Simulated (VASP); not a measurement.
Here is a VASP 6.6.1 calculation.

INCAR

```
SYSTEM = Ca2TaO4
ALGO = Normal ; EDIFF = 1E-6
ENCUT = 600 ; GGA = PE
GGA_COMPAT = .FALSE. ; ISIF = 2
ISMEAR = 0 ; LASPH = .TRUE.
LCHARG = .FALSE. ; LREAL = .FALSE.
LWAVE = .FALSE. ; NBANDS = 36
NELM = 120 ; PREC = Accurate
SIGMA = 0.15
```

The input KPOINTS:

```
k-points
0
G
  3 3 3
  0 0 0
```

The input POSCAR:

```
Ca2TaO4
1.0
    5.5013255898      0.0000000000      0.0000000000
   -2.7506627949      4.7642877153      0.0000000000
    0.0000000000      0.0000000000      3.7852019925
Ca Ta O
2 1 4
Direct
    0.3333333333      0.6666666667      0.5000000000
    0.6666666667      0.3333333333      0.5000000000
    0.0000000000      0.0000000000      0.0000000000
    0.6365701901      0.0000000000      0.0000000000
    0.0000000000      0.6365701901      0.0000000000
    0.3634298099      0.3634298099      0.0000000000
    0.0000000000      0.0000000000      0.5000000000
```

Potentials or basis: VASP PAW PBE potentials, release 64 (Ca_sv, Ta_pv, O).

The run is started by

```bash
$ cat potpaw_PBE.64/Ca_sv/POTCAR potpaw_PBE.64/Ta_pv/POTCAR potpaw_PBE.64/O/POTCAR > POTCAR
$ mpirun -np 1 vasp_std > vasp.out
```

Problem. Estimate the band gap on the k mesh.

Solution. Zero (an odd number of electrons rules out a gap without spin polarisation).

Problem. What does it give for the pressure?

Solution. 0.8 GPa.

Forces on the atoms (eV/Å):
```
Ca   0.000  0.000  0.000
Ca   0.000  0.000  0.000
Ta   0.000  0.000  0.000
O   -0.045  0.000  0.000
O    0.022 -0.039  0.000
O    0.022  0.039  0.000
O    0.000  0.000  0.000
```

Caveat: the k points lie up to 0.55 Å⁻¹ apart, too coarse for converged energies and pressures of a metal; spin-orbit coupling is left out, which moves the levels of the heavy elements; an odd number of electrons without spin polarisation forces a metal; a magnetic or distorted state may lie lower.

The PBE single point behind this (7 atoms in its input) needed 46 s of wall time on one MPI rank of Intel Xeon 8481C. The host was shared with other jobs.
